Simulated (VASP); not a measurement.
# Zr3TiB4 (F-43m) in VASP: notebook

Zr3TiB4 is run at these levels: PBE; tasks: single point.

All numbers are computed with VASP 6.6.1; they aren't measurements. Logs are shortened: lines on timing, memory, paths and dates and some standing lists are left out, and cuts for length are marked.

## Step 1: The cell of the first run

Symmetry: F-43m, No. 216, cubic system. Conventional cell: a = 9.298 Å, b = 9.298 Å, c = 9.298 Å, α = 90.00°, β = 90.00°, γ = 90.00°. Zr (site symmetry -43m) has 12 B at 3.85 Å and 10 Zr at 4.03 to 4.65 Å and 4 Ti at 4.03 Å within 5.0 Å. Zr (site symmetry -43m) has 12 B at 3.86 Å and 8 Zr at 4.03 Å and 6 Ti at 4.65 Å within 5.1 Å. Within 2.7 Å of Zr (site symmetry -43m) lie 4 B at 2.07 Å. Ti (site symmetry -43m) has 4 B at 1.96 Å within 2.6 Å. B (site symmetry 3m) has 1 Ti at 1.96 Å and 1 Zr at 2.07 Å within 2.6 Å.

The cell was generated, and may not be a known phase.

## Step 2: Single point, PBE

INCAR reads:

```
SYSTEM = Zr3TiB4
PREC = Accurate
ENCUT = 500
EDIFF = 1E-6
ISMEAR = 0
SIGMA = 0.2
LREAL = .FALSE.
LASPH = .TRUE.
NELM = 120
ALGO = Normal
ISIF = 2
LWAVE = .FALSE.
LCHARG = .FALSE.
GGA = PE
NBANDS = 40
GGA_COMPAT = .FALSE.
```

KPOINTS reads:

```
regular mesh
0
G
  4 4 4
  0 0 0
```

POSCAR reads:

```
Zr3TiB4
1.0
    0.0000000000      4.6489624129      4.6489624129
    4.6489624129      0.0000000000      4.6489624129
    4.6489624129      4.6489624129      0.0000000000
Zr Ti B
3 1 4
Direct
    0.7500000000      0.7500000000      0.7500000000
    0.5000000000      0.5000000000      0.5000000000
    0.2500000000      0.2500000000      0.2500000000
    0.0000000000      0.0000000000      0.0000000000
    0.1214900959      0.1214900959      0.1214900959
    0.1214900959      0.1214900959      0.6355297122
    0.1214900959      0.6355297122      0.1214900959
    0.6355297122      0.1214900959      0.1214900959
```

Potentials or basis: VASP PAW PBE potentials, release 64 (Zr_sv, Ti_sv, B).

Command:

```bash
$ cat potpaw_PBE.64/Zr_sv/POTCAR potpaw_PBE.64/Ti_sv/POTCAR potpaw_PBE.64/B/POTCAR > POTCAR
$ mpirun -np 1 vasp_std > vasp.out
```

OUTCAR:

```text
SYSTEM = Zr3TiB4
   PREC = Accurate
   ENCUT = 500
   EDIFF = 1E-6
   ISMEAR = 0
   LREAL = .FALSE.
   LASPH = .TRUE.
   NELM = 120
   ISIF = 2
   GGA = PE

 ion  position               nearest neighbor table
   1  0.750  0.750  0.750-
   2  0.500  0.500  0.500-
   3  0.250  0.250  0.250-   6 2.07   7 2.07   8 2.07   5 2.07
   4  0.000  0.000  0.000-   5 1.96   6 1.96   7 1.96   8 1.96
   5  0.121  0.121  0.121-   4 1.96   3 2.07
   6  0.121  0.121  0.636-   4 1.96   3 2.07
   7  0.121  0.636  0.121-   4 1.96   3 2.07
   8  0.636  0.121  0.121-   4 1.96   3 2.07

  LATTYP: Found a face centered cubic cell.
 ALAT       =     9.2979248258

  Lattice vectors:

 A1 = (   0.0000000000,   4.6489624129,   4.6489624129)
 A2 = (   4.6489624129,   0.0000000000,   4.6489624129)
 A3 = (   4.6489624129,   4.6489624129,   0.0000000000)

Analysis of symmetry for initial positions (statically):
=====================================================================
 Subroutine PRICEL returns:
 Original cell was already a primitive cell.

 Routine SETGRP: Setting up the symmetry group for a
 face centered cubic supercell.

 Subroutine GETGRP returns: Found 24 space group operations
 (whereof 24 operations were pure point group operations)
 out of a pool of 48 trial point group operations.

The static configuration has the point symmetry T_d .

Analysis of symmetry for dynamics (positions and initial velocities):
=====================================================================
 Subroutine PRICEL returns:
 Original cell was already a primitive cell.

 Routine SETGRP: Setting up the symmetry group for a
 face centered cubic supercell.

 Subroutine GETGRP returns: Found 24 space group operations
 (whereof 24 operations were pure point group operations)
 out of a pool of 48 trial point group operations.

The dynamic configuration has the point symmetry T_d .

 Subroutine INISYM returns: Found 24 space group operations
 (whereof 24 operations are pure point group operations),
 and found     1 'primitive' translations

----------------------------------------------------------------------------------------

                                     Primitive cell

  volume of cell :     200.9547

  direct lattice vectors                    reciprocal lattice vectors
     0.000000000  4.648962413  4.648962413    -0.107550880  0.107550880  0.107550880
     4.648962413  0.000000000  4.648962413     0.107550880 -0.107550880  0.107550880
     4.648962413  4.648962413  0.000000000     0.107550880  0.107550880 -0.107550880

  length of vectors
     6.574625695  6.574625695  6.574625695     0.186283589  0.186283589  0.186283589

  position of ions in fractional coordinates (direct lattice)
     0.750000000  0.750000000  0.750000000
     0.500000000  0.500000000  0.500000000
     0.250000000  0.250000000  0.250000000
     0.000000000  0.000000000  0.000000000
     0.121490096  0.121490096  0.121490096
     0.121490096  0.121490096  0.635529712
     0.121490096  0.635529712  0.121490096
     0.635529712  0.121490096  0.121490096

  ion indices of the primitive-cell ions
   primitive index   ion index
                 1           1
                 2           2
                 3           3
                 4           4
                 5           5
                 6           6
                 7           7
                 8           8

----------------------------------------------------------------------------------------

 KPOINTS: regular mesh

Automatic generation of k-mesh.
 Grid dimensions read from file:
 generate k-points for:    4    4    4

 Generating k-lattice:

  Cartesian coordinates                     Fractional coordinates (reciprocal lattice)
    -0.026887720  0.026887720  0.026887720     0.250000000  0.000000000  0.000000000
     0.026887720 -0.026887720  0.026887720     0.000000000  0.250000000  0.000000000
     0.026887720  0.026887720 -0.026887720     0.000000000  0.000000000  0.250000000

  Length of vectors
     0.046570897  0.046570897  0.046570897

  Shift w.r.t. Gamma in fractional coordinates (k-lattice)
     0.000000000  0.000000000  0.000000000

 Subroutine IBZKPT returns following result:
 ===========================================

 Found      8 irreducible k-points:

 Following reciprocal coordinates:
            Coordinates               Weight
  0.000000  0.000000  0.000000      1.000000
  0.250000  0.000000  0.000000      8.000000
  0.500000  0.000000  0.000000      4.000000
  0.250000  0.250000  0.000000      6.000000
  0.500000  0.250000  0.000000     24.000000
 -0.250000  0.250000  0.000000     12.000000
  0.500000  0.500000  0.000000      3.000000
 -0.250000  0.500000  0.250000      6.000000
   k-points           NKPTS =      8   k-points in BZ     NKDIM =      8   number of bands    NBANDS=     40
   number of dos      NEDOS =    301   number of ions     NIONS =      8
   total plane-waves  NPLWV = 110592
   dimension x,y,z NGX =    48 NGY =   48 NGZ =   48
   dimension x,y,z NGXF=    96 NGYF=   96 NGZF=   96
   ions per type =               3   1   4
   NGX,Y,Z   is equivalent  to a cutoff of  12.14, 12.14, 12.14 a.u.
   NGXF,Y,Z  is equivalent  to a cutoff of  24.27, 24.27, 24.27 a.u.
 SYSTEM =  Zr3TiB4
   PREC   = accura    normal or accurate (medium, high low for compatibility)
   ISTART =      0    job   : 0-new  1-cont  2-samecut
   ICHARG =      2    charge: 1-file 2-atom 10-const
   ISPIN  =      1    spin polarized calculation?
   LNONCOLLINEAR =      F non collinear calculations
   LSORBIT =      F    spin-orbit coupling
   LASPH  =      T    aspherical Exc in radial PAW
   ENCUT  =  500.0 eV  36.75 Ry    6.06 a.u.  11.99 11.99 11.99*2*pi/ulx,y,z
   NELM   =    120;   NELMIN=  2; NELMDL= -5     # of ELM steps
   EDIFF  = 0.1E-05   stopping-criterion for ELM
   LREAL  =      F    real-space projection
   EDIFFG = 0.1E-04   stopping-criterion for IOM
   NSW    =      0    number of steps for IOM
   IBRION =     -1    ionic relax: 0-MD 1-quasi-New 2-CG
   NFREE  =      0    steps in history (QN), initial steepest desc. (CG)
   ISIF   =      2    stress and relaxation
   ISYM   =      2    0-nonsym 1-usesym 2-fastsym
   POTIM  = 0.5000    time-step for ionic-motion
   TEBEG  =    0.0;   TEEND  =   0.0 temperature during run
   PSTRESS=    0.0 pullay stress
   NELECT =      60.0000    total number of electrons
   NUPDOWN=      -1.0000    fix difference up-down
   EMIN   =  10.00;   EMAX   =-10.00  energy-range for DOS
   EFERMI =   0.00;   METHOD = LEGACY
   ISMEAR =     0;   SIGMA  =   0.20  broadening in eV -4-tet -1-fermi 0-gaus
   EFERMI_NEDOS =   21; number of points for ismear=-14 and -15
   IALGO  =     38    algorithm
   IMIX   =      4    mixing-type and parameters
     AMIX     =   0.40;   BMIX     =  1.00
     AMIX_MAG =   1.60;   BMIX_MAG =  1.00
  volume/ion in A,a.u.               =      25.12       169.51
  Fermi-wavevector in a.u.,A,eV,Ry     =   1.094190  2.067718 16.289585  1.197251
  Thomas-Fermi vector in A             =   2.230489
   LORBIT       =      0    0 simple, 1 ext, 2 COOP (PROOUT), +10 PAW based schemes
   GGA     = PE    functional components
   LHFCALC =     F    Hartree Fock is set to
   AEXX    =    0.0000 exact exchange contribution
   IVDW    =     0    specifies the selected vdW correction
   LEPSILON=     F    determine dielectric tensor
   LRPA    =     F    only Hartree local field effects (RPA)
 non-spin polarized calculation
 Gauss-broadening in eV      SIGMA  =   0.20
  energy-cutoff  :      500.00
  volume of cell :      200.95
 maximum number of plane-waves:      5124
   NGX = 23   NGY = 23   NGZ = 23

 number of electron      59.9999997 magnetization

 Free energy of the ion-electron system (eV)
  ---------------------------------------------------
  ext. energy  EPLUGINS =         0.00000000
  ---------------------------------------------------
  free energy    TOTEN  =       -40.58592290 eV

  energy without entropy =      -40.24822651  energy(sigma->0) =      -40.41707471

 E-fermi :   2.9947     XC(G=0):  -8.8082

 val. band max:        2.9750438747   @ k =   0.5000   0.5000   0.0000
 cond. band min:       3.0053902601   @ k =   0.5000   0.2500   0.0000
 fundamental gap:      0.0303463853
 Fermi energy:         2.9946919667

 k-point     1 :       0.0000    0.0000    0.0000
  band No.  band energies     occupation
      1     -52.1578      2.00000
      2     -47.5981      2.00000
      3     -47.5929      2.00000
      4     -43.9430      2.00000
      5     -28.5614      2.00000
      6     -28.5614      2.00000
[... 32 lines left out ...]
     39       4.8959      0.00000
     40       4.8959      0.00000

 k-point     2 :       0.2500    0.0000    0.0000
  band No.  band energies     occupation
      1     -52.1578      2.00000
      2     -47.5979      2.00000
      3     -47.5932      2.00000
      4     -43.9430      2.00000
      5     -28.5614      2.00000
      6     -28.5614      2.00000
[... 32 lines left out ...]
     39       4.5640      0.00000
     40       4.5640      0.00000

 k-point     3 :       0.5000    0.0000    0.0000
  band No.  band energies     occupation
      1     -52.1579      2.00000
      2     -47.5976      2.00000
      3     -47.5935      2.00000
      4     -43.9430      2.00000
      5     -28.5614      2.00000
      6     -28.5614      2.00000
[... 165 lines left out ...]
  band No.  band energies     occupation
      1     -52.1578      2.00000
      2     -47.5974      2.00000
      3     -47.5937      2.00000
      4     -43.9430      2.00000
      5     -28.5614      2.00000
      6     -28.5614      2.00000
[... 32 lines left out ...]
     39       4.1964      0.00000
     40       4.2936      0.00000

 k-point     8 :      -0.2500    0.5000    0.2500
  band No.  band energies     occupation
      1     -52.1579      2.00000
      2     -47.5974      2.00000
      3     -47.5937      2.00000
      4     -43.9430      2.00000
      5     -28.5614      2.00000
      6     -28.5614      2.00000
[... 32 lines left out ...]
     39       4.2518      0.00000
     40       4.4219      0.00000

------------------------ aborting loop because EDIFF is reached ----------------------------------------

  FORCE on cell =-STRESS in cart. coord.  units (eV):
  Direction    XX          YY          ZZ          XY          YZ          ZX
  --------------------------------------------------------------------------------------
  -------------------------------------------------------------------------------------
  Total       -0.2382249     -0.2382249     -0.2382249      0.0000000     -0.0000000      0.0000000
  in kB       -1.8993265     -1.8993265     -1.8993265      0.0000000     -0.0000000      0.0000000
  external PRESSURE =      -1.8993265 kB  Pullay stress =       0.0000000 kB

 VOLUME and BASIS-vectors are now :
 -----------------------------------------------------------------------------
  energy-cutoff  :      500.00
  volume of cell :      200.95
      direct lattice vectors                 reciprocal lattice vectors
     0.000000000  4.648962413  4.648962413    -0.107550880  0.107550880  0.107550880
     4.648962413  0.000000000  4.648962413     0.107550880 -0.107550880  0.107550880
     4.648962413  4.648962413  0.000000000     0.107550880  0.107550880 -0.107550880

 POSITION                                       TOTAL-FORCE (eV/Angst)
 -----------------------------------------------------------------------------------
      6.97344      6.97344      6.97344         0.000000     -0.000000      0.000000
      4.64896      4.64896      4.64896         0.000000     -0.000000      0.000000
      2.32448      2.32448      2.32448        -0.000000     -0.000000      0.000000
      0.00000      0.00000      0.00000        -0.000000     -0.000000      0.000000
      1.12961      1.12961      1.12961        -0.047387     -0.047387     -0.047387
      3.51936      3.51936      1.12961         0.047387      0.047387     -0.047387
      3.51936      1.12961      3.51936         0.047387     -0.047387      0.047387
      1.12961      3.51936      3.51936        -0.047387      0.047387      0.047387
 -----------------------------------------------------------------------------------
    total drift:                               -0.000000     -0.000000     -0.000000

  FREE ENERGIE OF THE ION-ELECTRON SYSTEM (eV)
  ---------------------------------------------------
  free  energy   TOTEN  =       -40.5859229029 eV

  energy  without entropy=      -40.2482265102  energy(sigma->0) =      -40.41707471
```

Run time: 2.3 min. Hardware: 1 thread of Intel Xeon 8481C, shared host; peak memory 0.35 GiB.

What came out:

* Free energy: -40.5859 eV
* Pressure: -0.2 GPa
* Largest force: 0.082 eV/Å
* Band gap on the k mesh: zero (bands 30 and 31 overlap by 0.11 eV)

Forces on the atoms (eV/Å):
```
Zr   0.000  0.000  0.000
Zr   0.000  0.000  0.000
Zr   0.000  0.000  0.000
Ti   0.000  0.000  0.000
B   -0.047 -0.047 -0.047
B    0.047  0.047 -0.047
B    0.047 -0.047  0.047
B   -0.047  0.047  0.047
```

Levels at points of the mesh, in eV from the Fermi level:
| k point | band 27 | band 28 | band 29 | band 30 | band 31 | band 32 |
| --- | --- | --- | --- | --- | --- | --- |
| (0.00, 0.00, 0.00) | -0.17 | 0.02 | 0.02 | 0.02 | 0.13 | 0.13 |
| (0.50, 0.00, 0.00) | -0.64 | -0.64 | -0.54 | 0.02 | 0.03 | 0.03 |
| (0.50, 0.50, 0.00) | -0.50 | -0.43 | -0.40 | -0.40 | -0.02 | -0.02 |

## Step 3: Single point, PBE

This run uses another cell than the first one, of 25.03 Å³/atom.

INCAR reads:

```
PREC = Accurate
ENCUT = 500
EDIFF = 1E-6
ISMEAR = 0
SIGMA = 0.2
LREAL = False
LASPH = True
NELM = 120
ALGO = Normal
ISIF = 2
LWAVE = False
LCHARG = False
GGA = PE
NBANDS = 40
GGA_COMPAT = False
```

KPOINTS reads:

```
regular mesh
0
Gamma
  4 4 4
```

POSCAR reads:

```
Zr3TiB4
1.0
    0.0000000000      4.6437196550      4.6437196550
    4.6437196550      0.0000000000      4.6437196550
    4.6437196550      4.6437196550      0.0000000000
Zr Ti B
3 1 4
Direct
    0.7500000000      0.7500000000      0.7500000000
    0.0000000000      0.0000000000      0.0000000000
    0.2500000000      0.2500000000      0.2500000000
    0.5000000000      0.5000000000      0.5000000000
    0.6213520866      0.6213520866      0.6213520866
    0.6213520866      0.6213520866      0.1359437401
    0.6213520866      0.1359437401      0.6213520866
    0.1359437401      0.6213520866      0.6213520866
```

Potentials or basis: VASP PAW PBE potentials, release 64 (Zr_sv, Ti_sv, B).

Command:

```bash
$ cat potpaw_PBE.64/Zr_sv/POTCAR potpaw_PBE.64/Ti_sv/POTCAR potpaw_PBE.64/B/POTCAR > POTCAR
$ mpirun -np 1 vasp_std > vasp.out
```

OUTCAR:

```text
PREC = Accurate
   ENCUT = 500
   EDIFF = 1E-6
   ISMEAR = 0
   LREAL = False
   LASPH = True
   NELM = 120
   ISIF = 2
   GGA = PE

 ion  position               nearest neighbor table
   1  0.750  0.750  0.750-   7 2.07   8 2.07   6 2.07   5 2.07
   2  0.000  0.000  0.000-
   3  0.250  0.250  0.250-
[... 540 lines left out ...]
  -------------------------------------------------------------------------------------
  Total       -0.0780588     -0.0780588     -0.0780588      0.0000000      0.0000000     -0.0000000
  in kB       -0.6244599     -0.6244599     -0.6244599      0.0000000      0.0000000     -0.0000000
  external PRESSURE =      -0.6244599 kB  Pullay stress =       0.0000000 kB

 VOLUME and BASIS-vectors are now :
 -----------------------------------------------------------------------------
  energy-cutoff  :      500.00
  volume of cell :      200.28
      direct lattice vectors                 reciprocal lattice vectors
     0.000000000  4.643719655  4.643719655    -0.107672305  0.107672305  0.107672305
     4.643719655  0.000000000  4.643719655     0.107672305 -0.107672305  0.107672305
     4.643719655  4.643719655  0.000000000     0.107672305  0.107672305 -0.107672305

 POSITION                                       TOTAL-FORCE (eV/Angst)
 -----------------------------------------------------------------------------------
      6.96558      6.96558      6.96558         0.000000      0.000000      0.000000
      0.00000      0.00000      0.00000         0.000000      0.000000      0.000000
      2.32186      2.32186      2.32186         0.000000      0.000000      0.000000
      4.64372      4.64372      4.64372         0.000000      0.000000      0.000000
      5.77077      5.77077      5.77077        -0.003806     -0.003806     -0.003806
      3.51667      3.51667      5.77077         0.003806      0.003806     -0.003806
      3.51667      5.77077      3.51667         0.003806     -0.003806      0.003806
      5.77077      3.51667      3.51667        -0.003806      0.003806      0.003806
 -----------------------------------------------------------------------------------
    total drift:                               -0.000000     -0.000000     -0.000000

  FREE ENERGIE OF THE ION-ELECTRON SYSTEM (eV)
  ---------------------------------------------------
  free  energy   TOTEN  =       -40.5867032427 eV

  energy  without entropy=      -40.2505229086  energy(sigma->0) =      -40.41861308
```

OSZICAR:

```text
N       E                     dE             d eps       ncg     rms          rms(c)
DAV:   1     0.588086658110E+03    0.58809E+03   -0.28613E+04   648   0.139E+03
DAV:   2     0.320952969568E+01   -0.58488E+03   -0.56401E+03   704   0.400E+02
DAV:   3    -0.571009050497E+02   -0.60310E+02   -0.58973E+02  1096   0.110E+02
DAV:   4    -0.631449400319E+02   -0.60440E+01   -0.60082E+01  1000   0.294E+01
[... 11 lines left out ...]
DAV:  16    -0.405868052857E+02    0.52997E-03   -0.12640E-03   968   0.668E-02    0.984E-02
DAV:  17    -0.405867084199E+02    0.96866E-04   -0.31205E-04   976   0.355E-02    0.269E-02
DAV:  18    -0.405867067290E+02    0.16909E-05   -0.22204E-05   896   0.173E-02    0.159E-02
DAV:  19    -0.405867040203E+02    0.27087E-05   -0.55608E-06   696   0.610E-03    0.789E-03
DAV:  20    -0.405867032427E+02    0.77761E-06   -0.47300E-06   656   0.432E-03
   1 F= -.40586703E+02 E0= -.40418613E+02  d E =-.336180E+00
```

stdout:

```text
POSCAR found type information on POSCAR ZrTiB
 POSCAR found :  3 types and       8 ions
 scaLAPACK will be used
 LDA part: xc-table for (Slater+PW92), standard interpolation
 POSCAR, INCAR and KPOINTS ok, starting setup
 FFT: planning ... GRIDC
 FFT: planning ... GRID_SOFT
 FFT: planning ... GRID
 WAVECAR not read
 entering main loop
```

It took 2.2 min on 1 thread of Intel Xeon 8481C, shared host; peak memory 0.35 GiB.

Results:

```
Free energy            : -40.5867 eV
Pressure               : -0.1 GPa
Largest force          : 0.007 eV/Å
Band gap on the k mesh : zero (bands 30 and 31 overlap by 0.12 eV)
```

Forces in eV/Å, atoms in the order of the input:
```
Zr   0.000  0.000  0.000
Zr   0.000  0.000  0.000
Zr   0.000  0.000  0.000
Ti   0.000  0.000  0.000
B   -0.004 -0.004 -0.004
B    0.004  0.004 -0.004
B    0.004 -0.004  0.004
B   -0.004  0.004  0.004
```

The gap in the log of VASP goes by the Fermi energy; the results here count the filled bands.